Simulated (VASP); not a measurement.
# AlB3P4 (Pmmm) in VASP: single point with PBE

Aim: the single point of AlB3P4 with PBE.

Everything below comes from runs of VASP 6.6.1. Logs are shortened: lines on timing, memory, paths and dates and some standing lists are left out, and cuts for length are marked.

## 1. The cell of the first run

The structure is orthorhombic, space group Pmmm (No. 47). The conventional cell has a = 4.543 Å, b = 4.740 Å, c = 4.971 Å, α = 90.00°, β = 90.00°, γ = 90.00°. Within 3.1 Å of Al (site symmetry mmm) lie 6 B at 2.37 to 2.40 Å. B (site symmetry mm2) has 1 B at 1.54 Å and 1 P at 1.72 Å within 2.1 Å. Within 3.1 Å of B (site symmetry mmm) lie 2 Al at 2.37 Å and 6 P at 2.49 to 2.53 Å. Within 3.3 Å of P (site symmetry mmm) lie 2 B at 2.49 Å and 8 P at 2.65 to 3.28 Å. P (site symmetry mmm) has 2 B at 1.72 Å within 2.3 Å. Within 3.1 Å of P (site symmetry mm2) lie 6 P at 2.25 to 2.73 Å and 6 B at 2.40 to 3.03 Å.

The cell was generated, and may not be a known phase.

## 2. Single point, PBE

INCAR

```
PREC = Accurate
ENCUT = 500
EDIFF = 1E-6
ISMEAR = 0
SIGMA = 0.2
LREAL = F
LASPH = T
NELM = 120
ALGO = Normal
ISIF = 2
LWAVE = F
LCHARG = F
GGA = PE
NBANDS = 26
GGA_COMPAT = F
```

KPOINTS

```
regular mesh
0
Gamma
  4 3 3
```

POSCAR

```
AlB3P4
1.0
    4.7404060496      0.0000000000      0.0000000000
    0.0000000000      4.9707252574      0.0000000000
    0.0000000000      0.0000000000      4.5430173614
Al B P
1 3 4
Direct
    0.0000000000      0.0000000000      0.5000000000
    0.0000000000      0.1548906853      0.0000000000
    0.0000000000      0.8451093147      0.0000000000
    0.5000000000      0.0000000000      0.5000000000
    0.5000000000      0.5000000000      0.5000000000
    0.0000000000      0.5000000000      0.0000000000
    0.5000000000      0.2261168387      0.0000000000
    0.5000000000      0.7738831613      0.0000000000
```

Potentials or basis: VASP PAW PBE potentials, release 64 (Al, B, P).

Launch:

```console
$ cat potpaw_PBE.64/Al/POTCAR potpaw_PBE.64/B/POTCAR potpaw_PBE.64/P/POTCAR > POTCAR
$ mpirun -np 1 vasp_std > vasp.out
```

OUTCAR:

```text
PREC = Accurate
   ENCUT = 500
   EDIFF = 1E-6
   ISMEAR = 0
   LREAL = F
   LASPH = T
   NELM = 120
   ISIF = 2
   GGA = PE

 ion  position               nearest neighbor table
   1  0.000  0.000  0.500-   4 2.37   4 2.37   2 2.40   2 2.40   3 2.40   3 2.40
   2  0.000  0.155  0.000-   3 1.54   6 1.72   7 2.40   7 2.40   1 2.40   1 2.40
   3  0.000  0.845  0.000-   2 1.54   6 1.72   8 2.40   8 2.40   1 2.40   1 2.40
   4  0.500  0.000  0.500-   1 2.37   1 2.37   5 2.49   5 2.49   7 2.53   8 2.53   7 2.53   8 2.53

   5  0.500  0.500  0.500-   4 2.49   4 2.49   8 2.65   7 2.65   8 2.65   7 2.65
   6  0.000  0.500  0.000-   2 1.72   3 1.72   7 2.73   8 2.73   7 2.73   8 2.73
   7  0.500  0.226  0.000-   8 2.25   2 2.40   2 2.40   4 2.53   4 2.53   5 2.65   5 2.65   8 2.72
                             6 2.73   6 2.73
   8  0.500  0.774  0.000-   7 2.25   3 2.40   3 2.40   4 2.53   4 2.53   5 2.65   5 2.65   7 2.72
                             6 2.73   6 2.73

  LATTYP: Found a simple orthorhombic cell.
 ALAT       =     4.5430173614
 B/A-ratio  =     1.0434488078
 C/A-ratio  =     1.0941462165

  Lattice vectors:

 A1 = (   0.0000000000,   0.0000000000,   4.5430173614)
 A2 = (   4.7404060496,   0.0000000000,   0.0000000000)
 A3 = (   0.0000000000,   4.9707252574,   0.0000000000)

Analysis of symmetry for initial positions (statically):
=====================================================================
 Subroutine PRICEL returns:
 Original cell was already a primitive cell.

 Routine SETGRP: Setting up the symmetry group for a
 simple orthorhombic supercell.

 Subroutine GETGRP returns: Found  8 space group operations
 (whereof  8 operations were pure point group operations)
 out of a pool of  8 trial point group operations.

The static configuration has the point symmetry D_2h.

Analysis of symmetry for dynamics (positions and initial velocities):
=====================================================================
 Subroutine PRICEL returns:
 Original cell was already a primitive cell.

 Routine SETGRP: Setting up the symmetry group for a
 simple orthorhombic supercell.

 Subroutine GETGRP returns: Found  8 space group operations
 (whereof  8 operations were pure point group operations)
 out of a pool of  8 trial point group operations.

The dynamic configuration has the point symmetry D_2h.

 Subroutine INISYM returns: Found  8 space group operations
 (whereof  8 operations are pure point group operations),
 and found     1 'primitive' translations

----------------------------------------------------------------------------------------

                                     Primitive cell

  volume of cell :     107.0483

  direct lattice vectors                    reciprocal lattice vectors
     4.740406050  0.000000000  0.000000000     0.210952393  0.000000000  0.000000000
     0.000000000  4.970725257  0.000000000     0.000000000  0.201177886  0.000000000
     0.000000000  0.000000000  4.543017361     0.000000000  0.000000000  0.220118023

  length of vectors
     4.740406050  4.970725257  4.543017361     0.210952393  0.201177886  0.220118023

  position of ions in fractional coordinates (direct lattice)
     0.000000000  0.000000000  0.500000000
     0.000000000  0.154890685  0.000000000
     0.000000000  0.845109315  0.000000000
     0.500000000  0.000000000  0.500000000
     0.500000000  0.500000000  0.500000000
     0.000000000  0.500000000  0.000000000
     0.500000000  0.226116839  0.000000000
     0.500000000  0.773883161  0.000000000

  ion indices of the primitive-cell ions
   primitive index   ion index
                 1           1
                 2           2
                 3           3
                 4           4
                 5           5
                 6           6
                 7           7
                 8           8

----------------------------------------------------------------------------------------

 KPOINTS: regular mesh

Automatic generation of k-mesh.
 Grid dimensions read from file:
 generate k-points for:    4    3    3

 Generating k-lattice:

  Cartesian coordinates                     Fractional coordinates (reciprocal lattice)
     0.052738098  0.000000000  0.000000000     0.250000000  0.000000000  0.000000000
     0.000000000  0.067059295  0.000000000     0.000000000  0.333333333  0.000000000
     0.000000000  0.000000000  0.073372674     0.000000000  0.000000000  0.333333333

  Length of vectors
     0.052738098  0.067059295  0.073372674

  Shift w.r.t. Gamma in fractional coordinates (k-lattice)
     0.000000000  0.000000000  0.000000000

 Subroutine IBZKPT returns following result:
 ===========================================

 Found     12 irreducible k-points:

 Following reciprocal coordinates:
            Coordinates               Weight
  0.000000  0.000000  0.000000      1.000000
  0.250000  0.000000  0.000000      2.000000
  0.500000  0.000000  0.000000      1.000000
  0.000000  0.333333  0.000000      2.000000
  0.250000  0.333333  0.000000      4.000000
  0.500000  0.333333  0.000000      2.000000
  0.000000  0.000000  0.333333      2.000000
  0.250000  0.000000  0.333333      4.000000
  0.500000  0.000000  0.333333      2.000000
  0.000000  0.333333  0.333333      4.000000
  0.250000  0.333333  0.333333      8.000000
  0.500000  0.333333  0.333333      4.000000
   k-points           NKPTS =     12   k-points in BZ     NKDIM =     12   number of bands    NBANDS=     26
   number of dos      NEDOS =    301   number of ions     NIONS =      8
   total plane-waves  NPLWV =  46656
   dimension x,y,z NGX =    36 NGY =   36 NGZ =   36
   dimension x,y,z NGXF=    72 NGYF=   72 NGZF=   72
   ions per type =               1   3   4
   NGX,Y,Z   is equivalent  to a cutoff of  12.63, 12.04, 13.17 a.u.
   NGXF,Y,Z  is equivalent  to a cutoff of  25.25, 24.08, 26.35 a.u.
 SYSTEM =  unknown system
   PREC   = accura    normal or accurate (medium, high low for compatibility)
   ISTART =      0    job   : 0-new  1-cont  2-samecut
   ICHARG =      2    charge: 1-file 2-atom 10-const
   ISPIN  =      1    spin polarized calculation?
   LNONCOLLINEAR =      F non collinear calculations
   LSORBIT =      F    spin-orbit coupling
   LASPH  =      T    aspherical Exc in radial PAW
   ENCUT  =  500.0 eV  36.75 Ry    6.06 a.u.   8.64  9.06  8.28*2*pi/ulx,y,z
   NELM   =    120;   NELMIN=  2; NELMDL= -5     # of ELM steps
   EDIFF  = 0.1E-05   stopping-criterion for ELM
   LREAL  =      F    real-space projection
   EDIFFG = 0.1E-04   stopping-criterion for IOM
   NSW    =      0    number of steps for IOM
   IBRION =     -1    ionic relax: 0-MD 1-quasi-New 2-CG
   NFREE  =      0    steps in history (QN), initial steepest desc. (CG)
   ISIF   =      2    stress and relaxation
   ISYM   =      2    0-nonsym 1-usesym 2-fastsym
   POTIM  = 0.5000    time-step for ionic-motion
   TEBEG  =    0.0;   TEEND  =   0.0 temperature during run
   PSTRESS=    0.0 pullay stress
   NELECT =      32.0000    total number of electrons
   NUPDOWN=      -1.0000    fix difference up-down
   EMIN   =  10.00;   EMAX   =-10.00  energy-range for DOS
   EFERMI =   0.00;   METHOD = LEGACY
   ISMEAR =     0;   SIGMA  =   0.20  broadening in eV -4-tet -1-fermi 0-gaus
   EFERMI_NEDOS =   21; number of points for ismear=-14 and -15
   IALGO  =     38    algorithm
   IMIX   =      4    mixing-type and parameters
     AMIX     =   0.40;   BMIX     =  1.00
     AMIX_MAG =   1.60;   BMIX_MAG =  1.00
  volume/ion in A,a.u.               =      13.38        90.30
  Fermi-wavevector in a.u.,A,eV,Ry     =   1.094624  2.068539 16.302521  1.198201
  Thomas-Fermi vector in A             =   2.230932
   LORBIT       =      0    0 simple, 1 ext, 2 COOP (PROOUT), +10 PAW based schemes
   GGA     = PE    functional components
   LHFCALC =     F    Hartree Fock is set to
   AEXX    =    0.0000 exact exchange contribution
   IVDW    =     0    specifies the selected vdW correction
   LEPSILON=     F    determine dielectric tensor
   LRPA    =     F    only Hartree local field effects (RPA)
 non-spin polarized calculation
 Gauss-broadening in eV      SIGMA  =   0.20
  energy-cutoff  :      500.00
  volume of cell :      107.05
 maximum number of plane-waves:      2742
 NGX is ok and might be reduce to    36

 number of electron      31.9999999 magnetization

 Free energy of the ion-electron system (eV)
  ---------------------------------------------------
  ext. energy  EPLUGINS =         0.00000000
  ---------------------------------------------------
  free energy    TOTEN  =       -37.94973597 eV

  energy without entropy =      -37.89264519  energy(sigma->0) =      -37.92119058

 E-fermi :   7.3043     XC(G=0): -10.7559

 val. band max:        7.2669878602   @ k =   0.5000   0.3333   0.0000
 cond. band min:       7.3720196594   @ k =   0.0000   0.3333   0.3333
 fundamental gap:      0.1050317992
 Fermi energy:         7.3043304692

 k-point     1 :       0.0000    0.0000    0.0000
  band No.  band energies     occupation
      1      -8.2123      2.00000
      2      -4.2468      2.00000
      3      -3.0604      2.00000
      4      -2.7004      2.00000
      5      -0.7697      2.00000
      6      -0.5925      2.00000
[... 18 lines left out ...]
     25      12.9527      0.00000
     26      13.0687      0.00000

 k-point     2 :       0.2500    0.0000    0.0000
  band No.  band energies     occupation
      1      -7.8664      2.00000
      2      -5.2657      2.00000
      3      -2.7184      2.00000
      4      -2.5519      2.00000
      5      -1.3658      2.00000
      6      -0.1717      2.00000
[... 18 lines left out ...]
     25      12.0941      0.00000
[... 260 lines left out ...]
     25      11.9081      0.00000
     26      12.3400      0.00000

 k-point    12 :       0.5000    0.3333    0.3333
  band No.  band energies     occupation
      1      -6.1562      2.00000
      2      -5.9926      2.00000
      3      -4.1461      2.00000
      4      -3.5967      2.00000
      5      -2.6883      2.00000
      6      -0.2703      2.00000
[... 18 lines left out ...]
     25      12.0832      0.00000
     26      12.2233      0.00000

------------------------ aborting loop because EDIFF is reached ----------------------------------------

  FORCE on cell =-STRESS in cart. coord.  units (eV):
  Direction    XX          YY          ZZ          XY          YZ          ZX
  --------------------------------------------------------------------------------------
  -------------------------------------------------------------------------------------
  Total        0.0357888     -0.1713577     -0.1485203      0.0000000      0.0000000      0.0000000
  in kB        0.5356464     -2.5646883     -2.2228827      0.0000000      0.0000000      0.0000000
  external PRESSURE =      -1.4173082 kB  Pullay stress =       0.0000000 kB

 VOLUME and BASIS-vectors are now :
 -----------------------------------------------------------------------------
  energy-cutoff  :      500.00
  volume of cell :      107.05
      direct lattice vectors                 reciprocal lattice vectors
     4.740406050  0.000000000  0.000000000     0.210952393  0.000000000  0.000000000
     0.000000000  4.970725257  0.000000000     0.000000000  0.201177886  0.000000000
     0.000000000  0.000000000  4.543017361     0.000000000  0.000000000  0.220118023

 POSITION                                       TOTAL-FORCE (eV/Angst)
 -----------------------------------------------------------------------------------
      0.00000      0.00000      2.27151        -0.000000      0.000000      0.000000
      0.00000      0.76992      0.00000         0.000000     -0.019498      0.000000
      0.00000      4.20081      0.00000        -0.000000      0.019498      0.000000
      2.37020      0.00000      2.27151        -0.000000      0.000000      0.000000
      2.37020      2.48536      2.27151        -0.000000      0.000000      0.000000
      0.00000      2.48536      0.00000        -0.000000      0.000000      0.000000
      2.37020      1.12396      0.00000        -0.000000     -0.086272      0.000000
      2.37020      3.84676      0.00000        -0.000000      0.086272      0.000000
 -----------------------------------------------------------------------------------
    total drift:                               -0.000000      0.000000     -0.000000

  FREE ENERGIE OF THE ION-ELECTRON SYSTEM (eV)
  ---------------------------------------------------
  free  energy   TOTEN  =       -37.9497359726 eV

  energy  without entropy=      -37.8926451933  energy(sigma->0) =      -37.92119058
```

Run time: 66 s. Hardware: 1 thread of AMD EPYC, shared host; peak memory 0.17 GiB.

Results:

| Property | Result |
| --- | --- |
| Free energy | -37.9497 eV |
| Pressure | -0.1 GPa |
| Largest force | 0.086 eV/Å |
| Band gap on the k mesh | zero (bands 16 and 17 overlap by 1.82 eV) |

Forces in eV/Å, atoms in the order of the input:
```
Al   0.000  0.000  0.000
B    0.000 -0.019  0.000
B    0.000  0.019  0.000
B    0.000  0.000  0.000
P    0.000  0.000  0.000
P    0.000  0.000  0.000
P    0.000 -0.086  0.000
P    0.000  0.086  0.000
```

Caveat: the k points lie up to 0.46 Å⁻¹ apart, too coarse for converged energies and pressures of a metal.

The gap in the log of VASP goes by the Fermi energy; the results here count the filled bands.